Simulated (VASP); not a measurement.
# CsLi2GaN2 (P3m1) in VASP: single point with PBE

Aim: the single point of CsLi2GaN2 with PBE.

Program: VASP 6.6.1. These are calculated values, not measurements. Logs are shortened: lines on timing, memory, paths and dates and some standing lists are left out, and cuts for length are marked.

**1. The cell of the first run**

It takes space group P3m1 (No. 156, trigonal). The conventional cell has a = 3.476 Å, b = 3.476 Å, c = 9.976 Å, α = 90.00°, β = 90.00°, γ = 120.00°. Within 4.0 Å of Cs (site symmetry 3m) lie 4 N at 2.93 to 3.99 Å and 3 Li at 3.11 Å and 6 Cs at 3.48 Å. Within 2.7 Å of Li (site symmetry 3m) lie 3 N at 2.02 Å and 3 Li at 2.60 Å. Within 2.6 Å of Li (site symmetry 3m) lie 1 N at 1.89 Å and 3 Li at 2.60 Å. Within 2.7 Å of Ga (site symmetry 3m) lie 3 N at 2.02 Å. Within 2.5 Å of N (site symmetry 3m) lie 4 Li at 1.89 to 2.02 Å. N (site symmetry 3m) has 3 Ga at 2.02 Å and 3 Li at 2.81 Å within 2.9 Å.

The cell was generated, and may not be a known phase.

**2. Single point, PBE**

Contents of INCAR:

```
PREC = Accurate
ENCUT = 750
EDIFF = 1E-6
ISMEAR = 0
SIGMA = 0.15
LREAL = F
LASPH = T
NELM = 120
ALGO = Normal
ISIF = 2
LWAVE = F
LCHARG = T
GGA = PE
LELF = T
LVHAR = T
NBANDS = 28
GGA_COMPAT = F
```

Contents of KPOINTS:

```
Automatic mesh
0
Gamma
  4 4 2
```

Contents of POSCAR:

```
CsLi2GaN2
1.0
    3.4758263463      0.0000000000      0.0000000000
   -1.7379131732      3.0101539150      0.0000000000
    0.0000000000      0.0000000000      9.9763484166
Cs Li Ga N
1 2 1 2
Direct
    0.0000000000      0.0000000000      0.0698212407
    0.6666666667      0.3333333333      0.3080901852
    0.3333333333      0.6666666667      0.4732368451
    0.6666666667      0.3333333333      0.6948245584
    0.3333333333      0.6666666667      0.2842300736
    0.0000000000      0.0000000000      0.6697960669
```

Potentials or basis: VASP PAW PBE potentials, release 64 (Cs_sv, Li_sv, Ga_d, N).

Run with:

```console
$ cat potpaw_PBE.64/Cs_sv/POTCAR potpaw_PBE.64/Li_sv/POTCAR potpaw_PBE.64/Ga_d/POTCAR potpaw_PBE.64/N/POTCAR > POTCAR
$ mpirun -np 1 vasp_std > vasp.out
```

OUTCAR:

```text
PREC = Accurate
   ENCUT = 750
   EDIFF = 1E-6
   ISMEAR = 0
   LREAL = F
   LASPH = T
   NELM = 120
   ISIF = 2
   GGA = PE

 ion  position               nearest neighbor table
   1  0.000  0.000  0.070-
   2  0.667  0.333  0.308-   5 2.02   5 2.02   5 2.02   3 2.60   3 2.60   3 2.60
   3  0.333  0.667  0.473-   5 1.89   2 2.60   2 2.60   2 2.60
   4  0.667  0.333  0.695-   6 2.02   6 2.02   6 2.02
   5  0.333  0.667  0.284-   3 1.89   2 2.02   2 2.02   2 2.02
   6  0.000  0.000  0.670-   4 2.02   4 2.02   4 2.02

  LATTYP: Found a hexagonal cell.
 ALAT       =     3.4758263463
 C/A-ratio  =     2.8702091021

  Lattice vectors:

 A1 = (   3.4758263463,   0.0000000000,   0.0000000000)
 A2 = (  -1.7379131732,   3.0101539150,   0.0000000000)
 A3 = (   0.0000000000,   0.0000000000,   9.9763484166)

Analysis of symmetry for initial positions (statically):
=====================================================================
 Subroutine PRICEL returns:
 Original cell was already a primitive cell.

 Routine SETGRP: Setting up the symmetry group for a
 hexagonal supercell.

 Subroutine GETGRP returns: Found  6 space group operations
 (whereof  6 operations were pure point group operations)
 out of a pool of 24 trial point group operations.

The static configuration has the point symmetry C_3v.

Analysis of symmetry for dynamics (positions and initial velocities):
=====================================================================
 Subroutine PRICEL returns:
 Original cell was already a primitive cell.

 Routine SETGRP: Setting up the symmetry group for a
 hexagonal supercell.

 Subroutine GETGRP returns: Found  6 space group operations
 (whereof  6 operations were pure point group operations)
 out of a pool of 24 trial point group operations.

The dynamic configuration has the point symmetry C_3v.

 Subroutine INISYM returns: Found  6 space group operations
 (whereof  6 operations are pure point group operations),
 and found     1 'primitive' translations

----------------------------------------------------------------------------------------

                                     Primitive cell

  volume of cell :     104.3803

  direct lattice vectors                    reciprocal lattice vectors
     3.475826346  0.000000000  0.000000000     0.287701370  0.166104463  0.000000000
    -1.737913173  3.010153915  0.000000000     0.000000000  0.332208926  0.000000000
     0.000000000  0.000000000  9.976348417     0.000000000  0.000000000  0.100237077

  length of vectors
     3.475826346  3.475826346  9.976348417     0.332208926  0.332208926  0.100237077

  position of ions in fractional coordinates (direct lattice)
     0.000000000  0.000000000  0.069821241
     0.666666667  0.333333333  0.308090185
     0.333333333  0.666666667  0.473236845
     0.666666667  0.333333333  0.694824558
     0.333333333  0.666666667  0.284230074
     0.000000000  0.000000000  0.669796067

  ion indices of the primitive-cell ions
   primitive index   ion index
                 1           1
                 2           2
                 3           3
                 4           4
                 5           5
                 6           6

----------------------------------------------------------------------------------------

 KPOINTS: Automatic mesh

Automatic generation of k-mesh.
 Grid dimensions read from file:
 generate k-points for:    4    4    2

 Generating k-lattice:

  Cartesian coordinates                     Fractional coordinates (reciprocal lattice)
     0.071925342  0.041526116  0.000000000     0.250000000  0.000000000  0.000000000
     0.000000000  0.083052232  0.000000000     0.000000000  0.250000000  0.000000000
     0.000000000  0.000000000  0.050118538     0.000000000  0.000000000  0.500000000

  Length of vectors
     0.083052232  0.083052232  0.050118538

  Shift w.r.t. Gamma in fractional coordinates (k-lattice)
     0.000000000  0.000000000  0.000000000

 Subroutine IBZKPT returns following result:
 ===========================================

 Found      8 irreducible k-points:

 Following reciprocal coordinates:
            Coordinates               Weight
  0.000000  0.000000  0.000000      1.000000
  0.250000  0.000000  0.000000      6.000000
  0.500000  0.000000  0.000000      3.000000
  0.250000  0.250000  0.000000      6.000000
  0.000000  0.000000  0.500000      1.000000
  0.250000  0.000000  0.500000      6.000000
  0.500000  0.000000  0.500000      3.000000
  0.250000  0.250000  0.500000      6.000000
   k-points           NKPTS =      8   k-points in BZ     NKDIM =      8   number of bands    NBANDS=     28
   number of dos      NEDOS =    301   number of ions     NIONS =      6
   total plane-waves  NPLWV =  92160
   dimension x,y,z NGX =    32 NGY =   32 NGZ =   90
   dimension x,y,z NGXF=    64 NGYF=   64 NGZF=  180
   ions per type =               1   2   1   2
   NGX,Y,Z   is equivalent  to a cutoff of  15.31, 15.31, 15.00 a.u.
   NGXF,Y,Z  is equivalent  to a cutoff of  30.61, 30.61, 30.00 a.u.
 SYSTEM =  unknown system
   PREC   = accura    normal or accurate (medium, high low for compatibility)
   ISTART =      0    job   : 0-new  1-cont  2-samecut
   ICHARG =      2    charge: 1-file 2-atom 10-const
   ISPIN  =      1    spin polarized calculation?
   LNONCOLLINEAR =      F non collinear calculations
   LSORBIT =      F    spin-orbit coupling
   LASPH  =      T    aspherical Exc in radial PAW
   ENCUT  =  750.0 eV  55.12 Ry    7.42 a.u.   7.76  7.76 22.28*2*pi/ulx,y,z
   NELM   =    120;   NELMIN=  2; NELMDL= -5     # of ELM steps
   EDIFF  = 0.1E-05   stopping-criterion for ELM
   LREAL  =      F    real-space projection
   EDIFFG = 0.1E-04   stopping-criterion for IOM
   NSW    =      0    number of steps for IOM
   IBRION =     -1    ionic relax: 0-MD 1-quasi-New 2-CG
   NFREE  =      0    steps in history (QN), initial steepest desc. (CG)
   ISIF   =      2    stress and relaxation
   ISYM   =      2    0-nonsym 1-usesym 2-fastsym
   POTIM  = 0.5000    time-step for ionic-motion
   TEBEG  =    0.0;   TEEND  =   0.0 temperature during run
   PSTRESS=    0.0 pullay stress
   NELECT =      38.0000    total number of electrons
   NUPDOWN=      -1.0000    fix difference up-down
   EMIN   =  10.00;   EMAX   =-10.00  energy-range for DOS
   EFERMI =   0.00;   METHOD = LEGACY
   ISMEAR =     0;   SIGMA  =   0.15  broadening in eV -4-tet -1-fermi 0-gaus
   EFERMI_NEDOS =   21; number of points for ismear=-14 and -15
   IALGO  =     38    algorithm
   IMIX   =      4    mixing-type and parameters
     AMIX     =   0.40;   BMIX     =  1.00
     AMIX_MAG =   1.60;   BMIX_MAG =  1.00
  volume/ion in A,a.u.               =      17.40       117.40
  Fermi-wavevector in a.u.,A,eV,Ry     =   1.168952  2.208998 18.591655  1.366448
  Thomas-Fermi vector in A             =   2.305431
   LORBIT       =      0    0 simple, 1 ext, 2 COOP (PROOUT), +10 PAW based schemes
   GGA     = PE    functional components
   LHFCALC =     F    Hartree Fock is set to
   AEXX    =    0.0000 exact exchange contribution
   IVDW    =     0    specifies the selected vdW correction
   LEPSILON=     F    determine dielectric tensor
   LRPA    =     F    only Hartree local field effects (RPA)
 non-spin polarized calculation
 Gauss-broadening in eV      SIGMA  =   0.15
  energy-cutoff  :      750.00
  volume of cell :      104.38
 maximum number of plane-waves:      4875
 NGX is ok and might be reduce to    32

 number of electron      38.0000001 magnetization

 Free energy of the ion-electron system (eV)
  ---------------------------------------------------
  ext. energy  EPLUGINS =         0.00000000
  ---------------------------------------------------
  free energy    TOTEN  =       -23.08314573 eV

  energy without entropy =      -23.03131565  energy(sigma->0) =      -23.05723069

 E-fermi :   3.4051     XC(G=0):  -9.1511

 val. band max:        3.3919488393   @ k =   0.2500   0.0000   0.5000
 cond. band min:       3.4920723122   @ k =   0.2500   0.0000   0.0000
 fundamental gap:      0.1001234729
 Fermi energy:         3.4051325243

 k-point     1 :       0.0000    0.0000    0.0000
  band No.  band energies     occupation
      1     -42.6305      2.00000
      2     -40.4265      2.00000
      3     -19.8288      2.00000
      4     -13.3647      2.00000
      5     -12.4634      2.00000
      6     -12.4634      2.00000
[... 20 lines left out ...]
     27       9.6176      0.00000
     28      10.1268      0.00000

 k-point     2 :       0.2500    0.0000    0.0000
  band No.  band energies     occupation
      1     -42.6290      2.00000
      2     -40.4243      2.00000
      3     -19.4719      2.00000
      4     -13.2144      2.00000
      5     -12.5012      2.00000
      6     -12.4337      2.00000
[... 20 lines left out ...]
     27      10.0902      0.00000
     28      10.4455      0.00000

 k-point     3 :       0.5000    0.0000    0.0000
  band No.  band energies     occupation
      1     -42.6275      2.00000
      2     -40.4221      2.00000
      3     -19.0612      2.00000
      4     -13.1330      2.00000
      5     -12.5053      2.00000
      6     -12.4461      2.00000
[... 20 lines left out ...]
     27      10.5119      0.00000
     28      10.7679      0.00000

 k-point     4 :       0.2500    0.2500    0.0000
  band No.  band energies     occupation
      1     -42.6275      2.00000
      2     -40.4221      2.00000
      3     -19.0656      2.00000
      4     -13.1144      2.00000
      5     -12.5167      2.00000
      6     -12.4499      2.00000
[... 20 lines left out ...]
     27       9.1245      0.00000
     28       9.7860      0.00000

 k-point     5 :       0.0000    0.0000    0.5000
  band No.  band energies     occupation
      1     -42.6305      2.00000
      2     -40.4265      2.00000
      3     -19.8288      2.00000
      4     -13.3647      2.00000
      5     -12.4634      2.00000
      6     -12.4634      2.00000
[... 20 lines left out ...]
     27       9.6387      0.00000
     28       9.6387      0.00000

 k-point     6 :       0.2500    0.0000    0.5000
  band No.  band energies     occupation
      1     -42.6290      2.00000
      2     -40.4243      2.00000
      3     -19.4719      2.00000
      4     -13.2144      2.00000
      5     -12.5012      2.00000
      6     -12.4337      2.00000
[... 20 lines left out ...]
     27       9.9230      0.00000
     28      10.4243      0.00000

 k-point     7 :       0.5000    0.0000    0.5000
  band No.  band energies     occupation
      1     -42.6275      2.00000
      2     -40.4221      2.00000
      3     -19.0612      2.00000
      4     -13.1330      2.00000
      5     -12.5054      2.00000
      6     -12.4461      2.00000
[... 20 lines left out ...]
     27      10.3961      0.00000
     28      11.2792      0.00000

 k-point     8 :       0.2500    0.2500    0.5000
  band No.  band energies     occupation
      1     -42.6275      2.00000
      2     -40.4221      2.00000
      3     -19.0656      2.00000
      4     -13.1144      2.00000
      5     -12.5167      2.00000
      6     -12.4499      2.00000
[... 20 lines left out ...]
     27       9.0636      0.00000
     28       9.7773      0.00000

------------------------ aborting loop because EDIFF is reached ----------------------------------------

  FORCE on cell =-STRESS in cart. coord.  units (eV):
  Direction    XX          YY          ZZ          XY          YZ          ZX
  --------------------------------------------------------------------------------------
  -------------------------------------------------------------------------------------
  Total        0.0707926      0.0707926     -0.0494753     -0.0000000      0.0000000      0.0000000
  in kB        1.0866259      1.0866259     -0.7594169     -0.0000000      0.0000000      0.0000000
  external PRESSURE =       0.4712783 kB  Pullay stress =       0.0000000 kB

 VOLUME and BASIS-vectors are now :
 -----------------------------------------------------------------------------
  energy-cutoff  :      750.00
  volume of cell :      104.38
      direct lattice vectors                 reciprocal lattice vectors
     3.475826346  0.000000000  0.000000000     0.287701370  0.166104463  0.000000000
    -1.737913173  3.010153915  0.000000000     0.000000000  0.332208926  0.000000000
     0.000000000  0.000000000  9.976348417     0.000000000  0.000000000  0.100237077

 POSITION                                       TOTAL-FORCE (eV/Angst)
 -----------------------------------------------------------------------------------
      0.00000      0.00000      0.69656         0.000000     -0.000000      0.000620
      1.73791      1.00338      3.07362        -0.000000     -0.000000      0.000839
     -0.00000      2.00677      4.72118        -0.000000      0.000000      0.044260
      1.73791      1.00338      6.93181        -0.000000     -0.000000     -0.048962
     -0.00000      2.00677      2.83558         0.000000     -0.000000     -0.008565
      0.00000      0.00000      6.68212         0.000000     -0.000000      0.011807
 -----------------------------------------------------------------------------------
    total drift:                               -0.000000     -0.000000     -0.002786

  FREE ENERGIE OF THE ION-ELECTRON SYSTEM (eV)
  ---------------------------------------------------
  free  energy   TOTEN  =       -23.0831457340 eV

  energy  without entropy=      -23.0313156487  energy(sigma->0) =      -23.05723069
```

Run time: 2.6 min. Hardware: 1 thread of Intel Xeon (Emerald Rapids), shared host; peak memory 0.31 GiB.

What came out:

| Quantity | Value |
| --- | --- |
| Free energy | -23.0831 eV |
| Pressure | 0.0 GPa |
| Largest force | 0.049 eV/Å |
| Band gap on the k mesh | zero (bands 19 and 20 overlap by 0.26 eV) |

Forces on the atoms (eV/Å):
```
Cs   0.000  0.000  0.001
Li   0.000  0.000  0.001
Li   0.000  0.000  0.044
Ga   0.000  0.000 -0.049
N    0.000  0.000 -0.009
N    0.000  0.000  0.012
```

Caveat: the k points lie up to 0.52 Å⁻¹ apart; semilocal functionals underestimate gaps, and a narrow one can read as zero; spin-orbit coupling is left out, which moves the levels of the heavy elements.

The gap in the log of VASP goes by the Fermi energy; the results here count the filled bands.